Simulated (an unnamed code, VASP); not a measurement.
# Two plane-wave programs on I

```
CELL_PARAMETERS angstrom
3.96787 0.00000 0.00000
-1.98393 3.43628 0.00000
0.00000 0.00000 4.89372
ATOMIC_POSITIONS crystal
I 0.33333 0.66667 0.25000
I 0.66667 0.33333 0.75000
```

Alike in both runs: functional LDA; k mesh 12 × 12 × 7; occupations fermi-dirac, width 0.08 eV; no spin polarisation.

The unnamed code relaxed the structure, and its values are those at the end. VASP's run is a single point on that final structure, the one shown.

|  | VASP | unnamed code |
| --- | --- | --- |
| version | VASP 6.6.1 | unnamed code |
| potentials or method | VASP PAW LDA potentials, release 64 (I) | PAW with the unnamed code's default frozen-core files, scalar-relativistic |
| plane-wave cutoff (eV) | 520 | 420 |
| valence electrons in the cell | 14 | 34 |

```tsv
	VASP	unnamed code	unnamed code less VASP
pressure (GPa)	0.0	0.0	0.00
```

LDA's correlation is that of Perdew and Zunger in VASP and of Perdew and Wang (1992) in the unnamed code. VASP's potentials hold 14 valence electrons a cell and the unnamed code's 34, so a difference there can come from the potentials and not from the codes.

Spin-orbit coupling is off throughout.

Time and hardware:

|  | unnamed code | VASP |
| --- | --- | --- |
| wall time | 36 s | not given |
| run on | 1 thread | 1 core |
| processor | Arm Neoverse V2 | AMD EPYC 9R45 (Zen 5) |
| launch command | `dft run input.yaml --threads 1 --pin off --max-ram 2048MiB --backend cpu --events-out ev --progress --plain --runs-dir out` | `mpirun -np 1 vasp_std > vasp.out` |

Each run was timed once on a host shared with other jobs, which can slow it. The unnamed code's time covers its whole relaxation, of 10 steps. The unnamed code was a development build.
